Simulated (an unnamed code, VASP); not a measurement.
Fe: VASP beside the unnamed code

Contents of INCAR:

```
SYSTEM = Fe
PREC = Accurate
ENCUT = 600
EDIFF = 1E-7
ISMEAR = -1
SIGMA = 0.1
LREAL = .FALSE.
LASPH = .TRUE.
NELM = 100
ALGO = Normal
ISIF = 3
LWAVE = .FALSE.
LCHARG = .FALSE.
IBRION = 2
NSW = 80
EDIFFG = -0.01
```

KPOINTS

```
regular mesh
0
G
  15 15 15
  0 0 0
```

POSCAR

```
Fe
1.0
    0.0000000000      1.8057818448      1.8057818448
    1.8057818448      0.0000000000      1.8057818448
    1.8057818448      1.8057818448      0.0000000000
Fe
1
Direct
    0.0000000000      0.0000000000      0.0000000000
```

Input for the unnamed code:

```yaml
crystal:
  lattice:
    - [0.0, 1.8057818448, 1.8057818448]
    - [1.8057818448, 0.0, 1.8057818448]
    - [1.8057818448, 1.8057818448, 0.0]
  atoms:
    - { symbol: Fe, position: [0.0, 0.0, 0.0] }
hamiltonian:
  xc: lda
  pseudopotentials:
    kind: paw
    paw:
      Fe: "pseudopotentials/Fe.paw"
basis:
  ecutwfc: 420
  fft_grid_basis: typed
kpoints:
  mp_grid: { grid: [15, 15, 15], shift: [0, 0, 0] }
magnetization:
  spin_polarized: false
scf:
  occupations: { method: fermi_dirac, width: 0.1 }
relax:
  max_steps: 60
  f_tol: 0.01
  cell: {}
```

Alike in both runs: task relaxation of cell and atoms; functional LDA; k mesh 15 × 15 × 15; occupations fermi-dirac, width 0.1 eV; no spin polarisation.

|  | VASP | unnamed code |
| --- | --- | --- |
| version | VASP 6.6.1 | unnamed code |
| potentials or method | VASP PAW LDA potentials, release 64 (Fe), cutoff 600 eV | plane waves (420 eV) with PAW, scalar-relativistic |
| valence electrons in the cell | 8 | 16 |

The unnamed code gave:

```
relaxed volume (Å³/atom)                                     : 9.61
relaxed cell length with the largest relative difference (Å) : 2.386
```

Question: Estimate VASP's values.

Answer: Relaxed volume (Å³/atom): 9.60; relaxed cell length with the largest relative difference (Å): 2.386.

LDA's correlation is that of Perdew and Zunger in VASP and of Perdew and Wang (1992) in the unnamed code. VASP's potentials hold 8 valence electrons a cell and the unnamed code's 16, so a difference there can come from the potentials and not from the codes.

Noted on VASP's run: the volume moved by over 15 %.

Cost of the runs:

|  | VASP | unnamed code |
| --- | --- | --- |
| wall time | not given | 3.6 s |
| run on | 1 core | 2 threads |
| processor | AMD EPYC 7R13 | Arm Neoverse V2 |
| launch command | `mpirun -np 1 vasp_std > vasp.out` | not recorded |

Each run was timed once on a host shared with other jobs, which can slow it. The unnamed code's time covers its whole relaxation, of 8 steps. The unnamed code was a development build.
